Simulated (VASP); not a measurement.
A run of VASP 6.6.1 is set up as follows.

The input INCAR:

```
SYSTEM = GaN
PREC = Accurate
ENCUT = 520
EDIFF = 1E-6
ISMEAR = 0
SIGMA = 0.04
LREAL = .False.
LASPH = .True.
NELM = 120
ALGO = Normal
ISIF = 2
LWAVE = .False.
LCHARG = .False.
LDIPOL = .True.
IDIPOL = 3
DIPOL = 0.5 0.5 0.662
NBANDS = 16
GGA_COMPAT = .False.
NELMDL = -8
```

KPOINTS

```
regular mesh
0
Gamma
  12 12 1
  0 0 0
```

POSCAR

```
GaN
1.0
    3.1537363345      0.0000000000      0.0000000000
   -1.5768681672      2.7312157825      0.0000000000
    0.0000000000      0.0000000000     21.7130832732
Ga N
1 1
Direct
    1.0000000000      0.0000000000      0.6595094574
    0.3333333333      0.6666666667      0.6649044035
```

Potentials or basis: VASP PAW LDA potentials, release 64 (Ga_d, N).

The run is started by

```sh
$ cat potpaw_LDA.64/Ga_d/POTCAR potpaw_LDA.64/N/POTCAR > POTCAR
$ mpirun -np 1 vasp_std > vasp.out
```

Estimate the band gap on the k mesh.

2.42 eV (least direct gap 2.60 eV).

Predict the largest force.

0.484 eV/Å.

Forces in eV/Å, atoms in the order of the input:
```
Ga   0.000  0.000  0.484
N    0.000  0.000 -0.484
```

The LDA single point behind this (2 atoms in its input) took 80 s (wall time) on one MPI rank of AMD EPYC 7R13 (Zen 3). The host was shared, so the time is rough.
